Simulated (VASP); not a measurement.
# CdS (Fm-3m) in VASP: a series of runs

Runs on CdS. Level: PBE. Tasks: single point.

Everything below comes from runs of VASP 6.6.1. Logs are shortened: lines on timing, memory, paths and dates and some standing lists are left out, and cuts for length are marked.

## (1) The cell of the first run

Symmetry: Fm-3m, No. 225, cubic system. Conventional cell: a = 5.213 Å, b = 5.213 Å, c = 5.213 Å, α = 90.00°, β = 90.00°, γ = 90.00°. Cd (site symmetry m-3m) has 6 S at 2.61 Å within 3.4 Å. S (site symmetry m-3m) has 6 Cd at 2.61 Å within 3.4 Å.

## (2) Single point, PBE (17.71 Å³/atom)

Contents of INCAR:

```
PREC = Accurate
ENCUT = 500
EDIFF = 1E-6
ISMEAR = 0
SIGMA = 0.03
LREAL = F
LASPH = T
NELM = 120
ALGO = Normal
ISIF = 2
LWAVE = F
LCHARG = F
GGA = PE
NBANDS = 16
GGA_COMPAT = F
```

Contents of KPOINTS:

```
Automatic mesh
0
Gamma
  12 12 12
```

Contents of POSCAR:

```
CdS
1.0
    0.0000000000      2.6067494651      2.6067494651
    2.6067494651      0.0000000000      2.6067494651
    2.6067494651      2.6067494651      0.0000000000
Cd S
1 1
Direct
    0.0000000000      0.0000000000      0.0000000000
    0.5000000000      0.5000000000      0.5000000000
```

Potentials or basis: VASP PAW PBE potentials, release 64 (Cd, S).

The run is started by

```sh
$ cat potpaw_PBE.64/Cd/POTCAR potpaw_PBE.64/S/POTCAR > POTCAR
$ mpirun -np 1 vasp_std > vasp.out
```

OUTCAR:

```text
PREC = Accurate
   ENCUT = 500
   EDIFF = 1E-6
   ISMEAR = 0
   LREAL = F
   LASPH = T
   NELM = 120
   ISIF = 2
   GGA = PE

 ion  position               nearest neighbor table
   1  0.000  0.000  0.000-   2 2.61   2 2.61   2 2.61   2 2.61   2 2.61   2 2.61
   2  0.500  0.500  0.500-   1 2.61   1 2.61   1 2.61   1 2.61   1 2.61   1 2.61

  LATTYP: Found a face centered cubic cell.
 ALAT       =     5.2134989302

  Lattice vectors:

 A1 = (   0.0000000000,   2.6067494651,   2.6067494651)
 A2 = (   2.6067494651,   0.0000000000,   2.6067494651)
 A3 = (   2.6067494651,   2.6067494651,   0.0000000000)

Analysis of symmetry for initial positions (statically):
=====================================================================
 Subroutine PRICEL returns:
 Original cell was already a primitive cell.

 Routine SETGRP: Setting up the symmetry group for a
 face centered cubic supercell.

 Subroutine GETGRP returns: Found 48 space group operations
 (whereof 48 operations were pure point group operations)
 out of a pool of 48 trial point group operations.

The static configuration has the point symmetry O_h .

Analysis of symmetry for dynamics (positions and initial velocities):
=====================================================================
 Subroutine PRICEL returns:
 Original cell was already a primitive cell.

 Routine SETGRP: Setting up the symmetry group for a
 face centered cubic supercell.

 Subroutine GETGRP returns: Found 48 space group operations
 (whereof 48 operations were pure point group operations)
 out of a pool of 48 trial point group operations.

The dynamic configuration has the point symmetry O_h .

 Subroutine INISYM returns: Found 48 space group operations
 (whereof 48 operations are pure point group operations),
 and found     1 'primitive' translations

----------------------------------------------------------------------------------------

                                     Primitive cell

  volume of cell :      35.4265

  direct lattice vectors                    reciprocal lattice vectors
     0.000000000  2.606749465  2.606749465    -0.191809764  0.191809764  0.191809764
     2.606749465  0.000000000  2.606749465     0.191809764 -0.191809764  0.191809764
     2.606749465  2.606749465  0.000000000     0.191809764  0.191809764 -0.191809764

  length of vectors
     3.686500447  3.686500447  3.686500447     0.332224257  0.332224257  0.332224257

  position of ions in fractional coordinates (direct lattice)
     0.000000000  0.000000000  0.000000000
     0.500000000  0.500000000  0.500000000

  ion indices of the primitive-cell ions
   primitive index   ion index
                 1           1
                 2           2

----------------------------------------------------------------------------------------

 KPOINTS: Automatic mesh

Automatic generation of k-mesh.
 Grid dimensions read from file:
 generate k-points for:   12   12   12

 Generating k-lattice:

  Cartesian coordinates                     Fractional coordinates (reciprocal lattice)
    -0.015984147  0.015984147  0.015984147     0.083333333  0.000000000  0.000000000
     0.015984147 -0.015984147  0.015984147     0.000000000  0.083333333  0.000000000
     0.015984147  0.015984147 -0.015984147     0.000000000  0.000000000  0.083333333

  Length of vectors
     0.027685355  0.027685355  0.027685355

  Shift w.r.t. Gamma in fractional coordinates (k-lattice)
     0.000000000  0.000000000  0.000000000

 Subroutine IBZKPT returns following result:
 ===========================================

 Found     72 irreducible k-points:

 Following reciprocal coordinates:
            Coordinates               Weight
  0.000000  0.000000  0.000000      1.000000
  0.083333  0.000000  0.000000      8.000000
  0.166667  0.000000  0.000000      8.000000
  0.250000  0.000000  0.000000      8.000000
  0.333333  0.000000  0.000000      8.000000
  0.416667  0.000000  0.000000      8.000000
[... 16 lines left out ...]
  0.500000  0.166667  0.000000     24.000000
 -0.416667  0.166667  0.000000     24.000000
 [... further k-points ...]
   k-points           NKPTS =     72   k-points in BZ     NKDIM =     72   number of bands    NBANDS=     16
   number of dos      NEDOS =    301   number of ions     NIONS =      2
   total plane-waves  NPLWV =  21952
   dimension x,y,z NGX =    28 NGY =   28 NGZ =   28
   dimension x,y,z NGXF=    56 NGYF=   56 NGZF=   56
   ions per type =               1   1
   NGX,Y,Z   is equivalent  to a cutoff of  12.63, 12.63, 12.63 a.u.
   NGXF,Y,Z  is equivalent  to a cutoff of  25.25, 25.25, 25.25 a.u.
 SYSTEM =  unknown system
   PREC   = accura    normal or accurate (medium, high low for compatibility)
   ISTART =      0    job   : 0-new  1-cont  2-samecut
   ICHARG =      2    charge: 1-file 2-atom 10-const
   ISPIN  =      1    spin polarized calculation?
   LNONCOLLINEAR =      F non collinear calculations
   LSORBIT =      F    spin-orbit coupling
   LASPH  =      T    aspherical Exc in radial PAW
   ENCUT  =  500.0 eV  36.75 Ry    6.06 a.u.   6.72  6.72  6.72*2*pi/ulx,y,z
   NELM   =    120;   NELMIN=  2; NELMDL= -5     # of ELM steps
   EDIFF  = 0.1E-05   stopping-criterion for ELM
   LREAL  =      F    real-space projection
   EDIFFG = 0.1E-04   stopping-criterion for IOM
   NSW    =      0    number of steps for IOM
   IBRION =     -1    ionic relax: 0-MD 1-quasi-New 2-CG
   NFREE  =      0    steps in history (QN), initial steepest desc. (CG)
   ISIF   =      2    stress and relaxation
   ISYM   =      2    0-nonsym 1-usesym 2-fastsym
   POTIM  = 0.5000    time-step for ionic-motion
   TEBEG  =    0.0;   TEEND  =   0.0 temperature during run
   PSTRESS=    0.0 pullay stress
   NELECT =      18.0000    total number of electrons
   NUPDOWN=      -1.0000    fix difference up-down
   EMIN   =  10.00;   EMAX   =-10.00  energy-range for DOS
   EFERMI =   0.00;   METHOD = LEGACY
   ISMEAR =     0;   SIGMA  =   0.03  broadening in eV -4-tet -1-fermi 0-gaus
   EFERMI_NEDOS =   21; number of points for ismear=-14 and -15
   IALGO  =     38    algorithm
   IMIX   =      4    mixing-type and parameters
     AMIX     =   0.40;   BMIX     =  1.00
     AMIX_MAG =   1.60;   BMIX_MAG =  1.00
  volume/ion in A,a.u.               =      17.71       119.53
  Fermi-wavevector in a.u.,A,eV,Ry     =   1.306340  2.468625 23.218687  1.706525
  Thomas-Fermi vector in A             =   2.437149
   LORBIT       =      0    0 simple, 1 ext, 2 COOP (PROOUT), +10 PAW based schemes
   GGA     = PE    functional components
   LHFCALC =     F    Hartree Fock is set to
   AEXX    =    0.0000 exact exchange contribution
   IVDW    =     0    specifies the selected vdW correction
   LEPSILON=     F    determine dielectric tensor
   LRPA    =     F    only Hartree local field effects (RPA)
 non-spin polarized calculation
 Gauss-broadening in eV      SIGMA  =   0.03
  energy-cutoff  :      500.00
  volume of cell :       35.43
 maximum number of plane-waves:       934
   NGX = 13   NGY = 13   NGZ = 13

 number of electron      17.9999997 magnetization

 Free energy of the ion-electron system (eV)
  ---------------------------------------------------
  ext. energy  EPLUGINS =         0.00000000
  ---------------------------------------------------
  free energy    TOTEN  =        -5.58665836 eV

  energy without entropy =       -5.58665835  energy(sigma->0) =       -5.58665836

 E-fermi :   4.5914     XC(G=0): -11.1347

 val. band max:        4.4897440107   @ k =   0.5000   0.0000   0.0000
 cond. band min:       4.6886688258   @ k =   0.5000   0.5000   0.0000
 fundamental gap:      0.1989248151
 Fermi energy:         4.5913683497

 k-point     1 :       0.0000    0.0000    0.0000
  band No.  band energies     occupation
      1      -9.4731      2.00000
      2      -3.5527      2.00000
      3      -3.5527      2.00000
      4      -3.5504      2.00000
      5      -3.5504      2.00000
      6      -3.5504      2.00000
[... 8 lines left out ...]
     15      16.9048      0.00000
     16      16.9123      0.00000

 k-point     2 :       0.0833    0.0000    0.0000
  band No.  band energies     occupation
      1      -9.3957      2.00000
      2      -3.5869      2.00000
      3      -3.5869      2.00000
      4      -3.5628      2.00000
      5      -3.5305      2.00000
      6      -3.5305      2.00000
[... 8 lines left out ...]
     15      15.5636      0.00000
     16      16.1770      0.00000

 k-point     3 :       0.1667    0.0000    0.0000
  band No.  band energies     occupation
      1      -9.1719      2.00000
      2      -3.6788      2.00000
      3      -3.6788      2.00000
      4      -3.6045      2.00000
      5      -3.4749      2.00000
      6      -3.4749      2.00000
[... 8 lines left out ...]
     15      15.0592      0.00000
     16      16.0822      0.00000

 k-point     4 :       0.2500    0.0000    0.0000
  band No.  band energies     occupation
      1      -8.8294      2.00000
      2      -3.7988      2.00000
      3      -3.7988      2.00000
      4      -3.6891      2.00000
      5      -3.3975      2.00000
      6      -3.3975      2.00000
[... 8 lines left out ...]
     15      15.5069      0.00000
     16      15.9450      0.00000
[... 324 lines left out ...]
 k-point    22 :       0.4167    0.1667    0.0000
  band No.  band energies     occupation
      1      -8.2652      2.00000
      2      -3.9038      2.00000
      3      -3.7840      2.00000
      4      -3.7453      2.00000
      5      -3.2908      2.00000
      6      -3.2407      2.00000
[... 8 lines left out ...]
     15      18.0684      0.00000
     16      18.5707      0.00000

 k-point    23 :       0.5000    0.1667    0.0000
  band No.  band energies     occupation
      1      -8.0360      2.00000
      2      -3.9016      2.00000
      3      -3.8827      2.00000
      4      -3.7862      2.00000
      5      -3.2212      2.00000
      6      -3.2198      2.00000
[... 8 lines left out ...]
     15      17.9543      0.00000
     16      19.3137      0.00000

 k-point    24 :      -0.4167    0.1667    0.0000
  band No.  band energies     occupation
      1      -7.9840      2.00000
      2      -3.9628      2.00000
      3      -3.9443      2.00000
      4      -3.7413      2.00000
      5      -3.2454      2.00000
      6      -3.1780      2.00000
[... 8 lines left out ...]
     15      17.2332      0.00000
     16      18.9132      0.00000

 [... further k-points ...]

------------------------ aborting loop because EDIFF is reached ----------------------------------------

  FORCE on cell =-STRESS in cart. coord.  units (eV):
  Direction    XX          YY          ZZ          XY          YZ          ZX
  --------------------------------------------------------------------------------------
  -------------------------------------------------------------------------------------
  Total        3.8170251      3.8170251      3.8170251     -0.0000000      0.0000000     -0.0000000
  in kB      172.6266030    172.6266030    172.6266030     -0.0000000      0.0000000     -0.0000000
  external PRESSURE =     172.6266030 kB  Pullay stress =       0.0000000 kB

 VOLUME and BASIS-vectors are now :
 -----------------------------------------------------------------------------
  energy-cutoff  :      500.00
  volume of cell :       35.43
      direct lattice vectors                 reciprocal lattice vectors
     0.000000000  2.606749465  2.606749465    -0.191809764  0.191809764  0.191809764
     2.606749465  0.000000000  2.606749465     0.191809764 -0.191809764  0.191809764
     2.606749465  2.606749465  0.000000000     0.191809764  0.191809764 -0.191809764

 POSITION                                       TOTAL-FORCE (eV/Angst)
 -----------------------------------------------------------------------------------
      0.00000      0.00000      0.00000         0.000000     -0.000000      0.000000
      2.60675      2.60675      2.60675        -0.000000      0.000000     -0.000000
 -----------------------------------------------------------------------------------
    total drift:                                0.000000      0.000000      0.000000

  FREE ENERGIE OF THE ION-ELECTRON SYSTEM (eV)
  ---------------------------------------------------
  free  energy   TOTEN  =        -5.5866583564 eV

  energy  without entropy=       -5.5866583548  energy(sigma->0) =       -5.58665836
```

It took 32 s on 1 thread of Intel Xeon Platinum 8259CL at 2.50GHz (Skylake/Cascade Lake), shared host; peak memory 0.17 GiB.

Results:

```yaml
Free_energy: -5.5867 eV
Pressure: 17.3 GPa
Band_gap_on_the_k_mesh: 0.20 eV (least direct gap 2.73 eV)
```

Caveat: the cell stands under pressure; semilocal functionals underestimate gaps, and a narrow one can read as zero.

## (3) Single point, PBE (18.31 Å³/atom)

This run uses another cell than the first one, of 18.31 Å³/atom.

Contents of INCAR:

```
ALGO = Normal
EDIFF = 1E-6
ENCUT = 500
GGA = PE
GGA_COMPAT = False
ISIF = 2
ISMEAR = 0
LASPH = True
LCHARG = False
LREAL = False
LWAVE = False
NBANDS = 16
NELM = 120
PREC = Accurate
SIGMA = 0.03
```

Contents of KPOINTS:

```
k-points
0
Gamma
  12 12 12
```

Contents of POSCAR:

```
CdS
1.0
    0.0000000000      2.6357157191      2.6357157191
    2.6357157191      0.0000000000      2.6357157191
    2.6357157191      2.6357157191      0.0000000000
Cd S
1 1
Direct
    0.0000000000      0.0000000000      0.0000000000
    0.5000000000      0.5000000000      0.5000000000
```

Potentials or basis: VASP PAW PBE potentials, release 64 (Cd, S).

The run is started by

```sh
$ cat potpaw_PBE.64/Cd/POTCAR potpaw_PBE.64/S/POTCAR > POTCAR
$ mpirun -np 1 vasp_std > vasp.out
```

It took 41 s on 1 thread of Intel Xeon Platinum 8259CL at 2.50GHz (Skylake/Cascade Lake), shared host; peak memory 0.18 GiB.

Results (log left out):

```
Free energy            : -5.6982 eV
Pressure               : 12.7 GPa
Band gap on the k mesh : 0.22 eV (least direct gap 2.46 eV)
```

Levels at points of the mesh, in eV from the valence-band top:
```
           k point  band 5  band 6  band 7  band 8  band 9  band 10  band 11  band 12  band 13  band 14
(0.00, 0.00, 0.00)   -7.92   -7.92   -1.01   -1.01   -1.01     1.45     9.23     9.23     9.23    11.24
(0.50, 0.00, 0.00)   -7.63   -7.63   -5.39    0.00    0.00     3.39     5.80     5.80     7.80    12.75
(0.50, 0.50, 0.00)   -7.54   -6.62   -5.06   -2.64   -2.64     0.22     5.85    10.61    12.14    12.14
```

Caveat: the cell stands under pressure; semilocal functionals underestimate gaps, and a narrow one can read as zero. A k mesh can miss the band edges.

## (4) Single point, PBE (18.91 Å³/atom)

This run uses another cell than the first one, of 18.91 Å³/atom.

Contents of INCAR:

```
SYSTEM = CdS
ALGO = Normal
EDIFF = 1E-6
ENCUT = 500
GGA = PE
GGA_COMPAT = .False.
ISIF = 2
ISMEAR = 0
LASPH = .True.
LCHARG = .True.
LELF = .True.
LREAL = .False.
LVHAR = .True.
LWAVE = .False.
NBANDS = 16
NELM = 120
PREC = Accurate
SIGMA = 0.03
```

Contents of KPOINTS:

```
k-points
0
Gamma
  12 12 12
  0 0 0
```

Contents of POSCAR:

```
CdS
1.0
    0.0000000000      2.6640589215      2.6640589215
    2.6640589215      0.0000000000      2.6640589215
    2.6640589215      2.6640589215      0.0000000000
Cd S
1 1
Direct
    0.0000000000      0.0000000000      0.0000000000
    0.5000000000      0.5000000000      0.5000000000
```

The run is started by

```sh
$ cat potpaw_PBE.64/Cd/POTCAR potpaw_PBE.64/S/POTCAR > POTCAR
$ mpirun -np 1 vasp_std > vasp.out
```

Run time: 36 s. Hardware: 1 thread of Intel Xeon Platinum 8259CL at 2.50GHz (Skylake/Cascade Lake), shared host; peak memory 0.18 GiB.

The run converged. Its results:

| Quantity | Value |
| --- | --- |
| Free energy | -5.7786 eV |
| Pressure | 8.9 GPa |
| Band gap on the k mesh | 0.24 eV (least direct gap 2.21 eV) |

Levels at points of the mesh, in eV from the valence-band top:
```
           k point  band 5  band 6  band 7  band 8  band 9  band 10  band 11  band 12  band 13  band 14
(0.00, 0.00, 0.00)   -7.81   -7.81   -0.93   -0.93   -0.93     1.29     9.24     9.24     9.24    11.28
(0.50, 0.00, 0.00)   -7.56   -7.56   -5.23    0.00    0.00     3.43     5.84     5.84     7.51    12.62
(0.50, 0.50, 0.00)   -7.47   -6.62   -4.81   -2.48   -2.48     0.24     5.91    10.40    11.89    11.89
```

Caveat: the cell stands under pressure; semilocal functionals underestimate gaps, and a narrow one can read as zero.

(Part 1 of 2 ends here.)
